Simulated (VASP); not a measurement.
# ZrInSb3 (Pm-3m) in VASP: single point with r2SCAN

Aim: the single point of ZrInSb3 with r2SCAN.

Program: VASP 6.6.1. These are calculated values, not measurements. Logs are shortened: lines on timing, memory, paths and dates and some standing lists are left out, and cuts for length are marked.

## 1. The cell of the first run

It takes space group Pm-3m (No. 221, cubic). Conventional cell: a = 5.105 Å, b = 5.105 Å, c = 5.105 Å, α = 90.00°, β = 90.00°, γ = 90.00°. Sb (site symmetry 4/mmm) has 2 Zr at 2.55 Å within 3.4 Å. Within 3.4 Å of Zr (site symmetry m-3m) lie 6 Sb at 2.55 Å. In (site symmetry m-3m) has 12 Sb at 3.61 Å and 8 Zr at 4.42 Å within 4.7 Å.

## 2. Single point, r2SCAN

POSCAR

```
ZrInSb3
1.0
    5.1046630000      0.0000000000      0.0000000000
    0.0000000000      5.1046630000      0.0000000000
    0.0000000000      0.0000000000      5.1046630000
Sb Zr In
3 1 1
Direct
    0.5000000000      0.5000000000      0.0000000000
    0.0000000000      0.5000000000      0.5000000000
    0.5000000000      0.0000000000      0.5000000000
    0.5000000000      0.5000000000      0.5000000000
    0.0000000000      0.0000000000      0.0000000000
```

INCAR.step1

```
SYSTEM = ZrInSb3
ALGO = Normal
EDIFF = 1E-5
ENCUT = 550
GGA = PE
GGA_COMPAT = .FALSE.
ISMEAR = 1
LASPH = .TRUE.
LCHARG = .FALSE.
LREAL = .FALSE.
LWAVE = .TRUE.
NBANDS = 28
NELM = 120
PREC = Accurate
SIGMA = 0.0536
```

INCAR.step2

```
SYSTEM = ZrInSb3
ALGO = Normal
EDIFF = 1E-6
ENCUT = 550
GGA_COMPAT = .FALSE.
ISIF = 2
ISMEAR = 1
ISTART = 1
LASPH = .TRUE.
LCHARG = .FALSE.
LMIXTAU = .TRUE.
LREAL = .FALSE.
LWAVE = .FALSE.
METAGGA = R2SCAN
NBANDS = 28
NELM = 120
PREC = Accurate
SIGMA = 0.0536
```

KPOINTS

```
k-points
0
G
  5 5 5
  0 0 0
```

Potentials or basis: VASP PAW PBE potentials, release 64 (Sb, Zr_sv, In_d).

Command:

```
$ cat potpaw_PBE.64/Sb/POTCAR potpaw_PBE.64/Zr_sv/POTCAR potpaw_PBE.64/In_d/POTCAR > POTCAR
$ cp INCAR.step1 INCAR
$ mpirun -np 1 vasp_std > vasp.out
$ cp INCAR.step2 INCAR
$ mpirun -np 1 vasp_std > vasp.out
```

OUTCAR:

```text
SYSTEM = ZrInSb3
   EDIFF = 1E-6
   ENCUT = 550
   ISIF = 2
   ISMEAR = 1
   ISTART = 1
   LASPH = .TRUE.
   LREAL = .FALSE.
   METAGGA = R2SCAN
   NELM = 120
   PREC = Accurate

 ion  position               nearest neighbor table
   1  0.500  0.500  0.000-   4 2.55   4 2.55   2 3.61   5 3.61   2 3.61   3 3.61   3 3.61   3 3.61
                             5 3.61   3 3.61   2 3.61   5 3.61   2 3.61   5 3.61
   2  0.000  0.500  0.500-   4 2.55   4 2.55   1 3.61   5 3.61   1 3.61   5 3.61   3 3.61   5 3.61
                             5 3.61   1 3.61   3 3.61   3 3.61   1 3.61   3 3.61
   3  0.500  0.000  0.500-   4 2.55   4 2.55   1 3.61   5 3.61   1 3.61   5 3.61   1 3.61   2 3.61
                             2 3.61   1 3.61   2 3.61   5 3.61   5 3.61   2 3.61
   4  0.500  0.500  0.500-   1 2.55   2 2.55   3 2.55   1 2.55   3 2.55   2 2.55
   5  0.000  0.000  0.000-   1 3.61   2 3.61   3 3.61   2 3.61   3 3.61   1 3.61   2 3.61   2 3.61
                             1 3.61   3 3.61   3 3.61   1 3.61

  LATTYP: Found a simple cubic cell.
 ALAT       =     5.1046630000

  Lattice vectors:

 A1 = (   5.1046630000,   0.0000000000,   0.0000000000)
 A2 = (   0.0000000000,   5.1046630000,   0.0000000000)
 A3 = (   0.0000000000,   0.0000000000,   5.1046630000)

Analysis of symmetry for initial positions (statically):
=====================================================================
 Subroutine PRICEL returns:
 Original cell was already a primitive cell.

 Routine SETGRP: Setting up the symmetry group for a
 simple cubic supercell.

 Subroutine GETGRP returns: Found 48 space group operations
 (whereof 48 operations were pure point group operations)
 out of a pool of 48 trial point group operations.

The static configuration has the point symmetry O_h .

Analysis of symmetry for dynamics (positions and initial velocities):
=====================================================================
 Subroutine PRICEL returns:
 Original cell was already a primitive cell.

 Routine SETGRP: Setting up the symmetry group for a
 simple cubic supercell.

 Subroutine GETGRP returns: Found 48 space group operations
 (whereof 48 operations were pure point group operations)
 out of a pool of 48 trial point group operations.

The dynamic configuration has the point symmetry O_h .

 Subroutine INISYM returns: Found 48 space group operations
 (whereof 48 operations are pure point group operations),
 and found     1 'primitive' translations

----------------------------------------------------------------------------------------

                                     Primitive cell

  volume of cell :     133.0152

  direct lattice vectors                    reciprocal lattice vectors
     5.104663000  0.000000000  0.000000000     0.195899318  0.000000000  0.000000000
     0.000000000  5.104663000  0.000000000     0.000000000  0.195899318  0.000000000
     0.000000000  0.000000000  5.104663000     0.000000000  0.000000000  0.195899318

  length of vectors
     5.104663000  5.104663000  5.104663000     0.195899318  0.195899318  0.195899318

  position of ions in fractional coordinates (direct lattice)
     0.500000000  0.500000000  0.000000000
     0.000000000  0.500000000  0.500000000
     0.500000000  0.000000000  0.500000000
     0.500000000  0.500000000  0.500000000
     0.000000000  0.000000000  0.000000000

  ion indices of the primitive-cell ions
   primitive index   ion index
                 1           1
                 2           2
                 3           3
                 4           4
                 5           5

----------------------------------------------------------------------------------------

 KPOINTS: k-points

Automatic generation of k-mesh.
 Grid dimensions read from file:
 generate k-points for:    5    5    5

 Generating k-lattice:

  Cartesian coordinates                     Fractional coordinates (reciprocal lattice)
     0.039179864  0.000000000  0.000000000     0.200000000  0.000000000  0.000000000
     0.000000000  0.039179864  0.000000000     0.000000000  0.200000000  0.000000000
     0.000000000  0.000000000  0.039179864     0.000000000  0.000000000  0.200000000

  Length of vectors
     0.039179864  0.039179864  0.039179864

  Shift w.r.t. Gamma in fractional coordinates (k-lattice)
     0.000000000  0.000000000  0.000000000

 Subroutine IBZKPT returns following result:
 ===========================================

 Found     10 irreducible k-points:

 Following reciprocal coordinates:
            Coordinates               Weight
  0.000000  0.000000  0.000000      1.000000
  0.200000  0.000000  0.000000      6.000000
  0.400000  0.000000  0.000000      6.000000
  0.200000  0.200000  0.000000     12.000000
  0.400000  0.200000  0.000000     24.000000
  0.400000  0.400000  0.000000     12.000000
  0.200000  0.200000  0.200000      8.000000
  0.400000  0.200000  0.200000     24.000000
  0.400000  0.400000  0.200000     24.000000
  0.400000  0.400000  0.400000      8.000000
   k-points           NKPTS =     10   k-points in BZ     NKDIM =     10   number of bands    NBANDS=     28
   number of dos      NEDOS =    301   number of ions     NIONS =      5
   total plane-waves  NPLWV =  64000
   dimension x,y,z NGX =    40 NGY =   40 NGZ =   40
   dimension x,y,z NGXF=    80 NGYF=   80 NGZF=   80
   ions per type =               3   1   1
   NGX,Y,Z   is equivalent  to a cutoff of  13.03, 13.03, 13.03 a.u.
   NGXF,Y,Z  is equivalent  to a cutoff of  26.05, 26.05, 26.05 a.u.
 SYSTEM =  ZrInSb3
   PREC   = accura    normal or accurate (medium, high low for compatibility)
   ISTART =      1    job   : 0-new  1-cont  2-samecut
   ICHARG =      0    charge: 1-file 2-atom 10-const
   ISPIN  =      1    spin polarized calculation?
   LNONCOLLINEAR =      F non collinear calculations
   LSORBIT =      F    spin-orbit coupling
   LASPH  =      T    aspherical Exc in radial PAW
   ENCUT  =  550.0 eV  40.42 Ry    6.36 a.u.   9.76  9.76  9.76*2*pi/ulx,y,z
   NELM   =    120;   NELMIN=  2; NELMDL=  0     # of ELM steps
   EDIFF  = 0.1E-05   stopping-criterion for ELM
   LREAL  =      F    real-space projection
   EDIFFG = 0.1E-04   stopping-criterion for IOM
   NSW    =      0    number of steps for IOM
   IBRION =     -1    ionic relax: 0-MD 1-quasi-New 2-CG
   NFREE  =      0    steps in history (QN), initial steepest desc. (CG)
   ISIF   =      2    stress and relaxation
   ISYM   =      2    0-nonsym 1-usesym 2-fastsym
   POTIM  = 0.5000    time-step for ionic-motion
   TEBEG  =    0.0;   TEEND  =   0.0 temperature during run
   PSTRESS=    0.0 pullay stress
   NELECT =      40.0000    total number of electrons
   NUPDOWN=      -1.0000    fix difference up-down
   EMIN   =  10.00;   EMAX   =-10.00  energy-range for DOS
   EFERMI =   0.00;   METHOD = LEGACY
   ISMEAR =     1;   SIGMA  =   0.05  broadening in eV -4-tet -1-fermi 0-gaus
   EFERMI_NEDOS =   21; number of points for ismear=-14 and -15
   IALGO  =     38    algorithm
   IMIX   =      4    mixing-type and parameters
     AMIX     =   0.40;   BMIX     =  1.00
     AMIX_MAG =   1.60;   BMIX_MAG =  1.00
  volume/ion in A,a.u.               =      26.60       179.53
  Fermi-wavevector in a.u.,A,eV,Ry     =   1.096801  2.072653 16.367427  1.202972
  Thomas-Fermi vector in A             =   2.233149
   LORBIT       =      0    0 simple, 1 ext, 2 COOP (PROOUT), +10 PAW based schemes
   METAGGA = R2SCAN    functional components
   LHFCALC =     F    Hartree Fock is set to
   AEXX    =    0.0000 exact exchange contribution
   IVDW    =     0    specifies the selected vdW correction
   LEPSILON=     F    determine dielectric tensor
   LRPA    =     F    only Hartree local field effects (RPA)
 non-spin polarized calculation
 Methfessel and Paxton  Order N= 1 SIGMA  =   0.05
  energy-cutoff  :      550.00
  volume of cell :      133.02
 maximum number of plane-waves:      3906
 NGX is ok and might be reduce to    40

 number of electron      39.9999987 magnetization

 Free energy of the ion-electron system (eV)
  ---------------------------------------------------
  ext. energy  EPLUGINS =         0.00000000
  ---------------------------------------------------
  free energy    TOTEN  =      -119.57895218 eV

  energy without entropy =     -119.57430928  energy(sigma->0) =     -119.57740455

 E-fermi :   7.8993     XC(G=0): -10.6337

 val. band max:        7.8572560433   @ k =   0.4000   0.2000   0.0000
 cond. band min:       7.9017584832   @ k =   0.4000   0.4000   0.2000
 fundamental gap:      0.0445024399
 Fermi energy:         7.8992657374

 k-point     1 :       0.0000    0.0000    0.0000
  band No.  band energies     occupation
      1     -41.9216      2.00000
      2     -19.6676      2.00000
      3     -19.6676      2.00000
      4     -19.6676      2.00000
      5      -7.3496      2.00000
      6      -7.3496      2.00000
[... 20 lines left out ...]
     27      11.1434      0.00000
     28      13.2910      0.00000

 k-point     2 :       0.2000    0.0000    0.0000
  band No.  band energies     occupation
      1     -41.9228      2.00000
      2     -19.6662      2.00000
      3     -19.6662      2.00000
      4     -19.6613      2.00000
      5      -7.3486      2.00000
      6      -7.3468      2.00000
[... 20 lines left out ...]
     27      11.5073      0.00000
     28      12.5415      0.00000

 k-point     3 :       0.4000    0.0000    0.0000
  band No.  band energies     occupation
      1     -41.9246      2.00000
      2     -19.6641      2.00000
      3     -19.6641      2.00000
      4     -19.6511      2.00000
      5      -7.3470      2.00000
      6      -7.3449      2.00000
[... 182 lines left out ...]
      3     -19.6461      2.00000
      4     -19.6460      2.00000
      5      -7.3535      2.00000
      6      -7.3476      2.00000
[... 20 lines left out ...]
     27      12.8091      0.00000
     28      13.4296      0.00000

 k-point    10 :       0.4000    0.4000    0.4000
  band No.  band energies     occupation
      1     -41.9305      2.00000
      2     -19.6438      2.00000
      3     -19.6438      2.00000
      4     -19.6438      2.00000
      5      -7.3524      2.00000
      6      -7.3518      2.00000
[... 20 lines left out ...]
     27      14.0994      0.00000
     28      14.0994      0.00000

------------------------ aborting loop because EDIFF is reached ----------------------------------------

  FORCE on cell =-STRESS in cart. coord.  units (eV):
  Direction    XX          YY          ZZ          XY          YZ          ZX
  --------------------------------------------------------------------------------------
  -------------------------------------------------------------------------------------
  Total       16.9068624     16.9068624     16.9068624      0.0000000     -0.0000000      0.0000000
  in kB      203.6443534    203.6443534    203.6443534      0.0000000     -0.0000000      0.0000000
  external PRESSURE =     203.6443534 kB  Pullay stress =       0.0000000 kB

 VOLUME and BASIS-vectors are now :
 -----------------------------------------------------------------------------
  energy-cutoff  :      550.00
  volume of cell :      133.02
      direct lattice vectors                 reciprocal lattice vectors
     5.104663000  0.000000000  0.000000000     0.195899318  0.000000000  0.000000000
     0.000000000  5.104663000  0.000000000     0.000000000  0.195899318  0.000000000
     0.000000000  0.000000000  5.104663000     0.000000000  0.000000000  0.195899318

 POSITION                                       TOTAL-FORCE (eV/Angst)
 -----------------------------------------------------------------------------------
      2.55233      2.55233      0.00000         0.000000      0.000000      0.000000
      0.00000      2.55233      2.55233         0.000000      0.000000      0.000000
      2.55233      0.00000      2.55233         0.000000      0.000000      0.000000
      2.55233      2.55233      2.55233         0.000000      0.000000      0.000000
      0.00000      0.00000      0.00000         0.000000      0.000000      0.000000
 -----------------------------------------------------------------------------------
    total drift:                                0.000000      0.000000     -0.000000

  FREE ENERGIE OF THE ION-ELECTRON SYSTEM (eV)
  ---------------------------------------------------
  free  energy   TOTEN  =      -119.5789521785 eV

  energy  without entropy=     -119.5743092809  energy(sigma->0) =     -119.57740455
```

Run time: 3.6 min. Hardware: 1 thread of Intel Xeon (Emerald Rapids), shared host; peak memory 0.29 GiB.

What came out:

```
Free energy            : -119.5790 eV
Pressure               : 20.4 GPa
Band gap on the k mesh : zero (bands 20 and 21 overlap by 2.74 eV)
```

Caveat: the cell stands under pressure; the PAW data sets were made with another functional, which shifts forces and pressure a little; spin-orbit coupling is left out, which moves the levels of the heavy elements.

The gap in the log of VASP goes by the Fermi energy; the results here count the filled bands.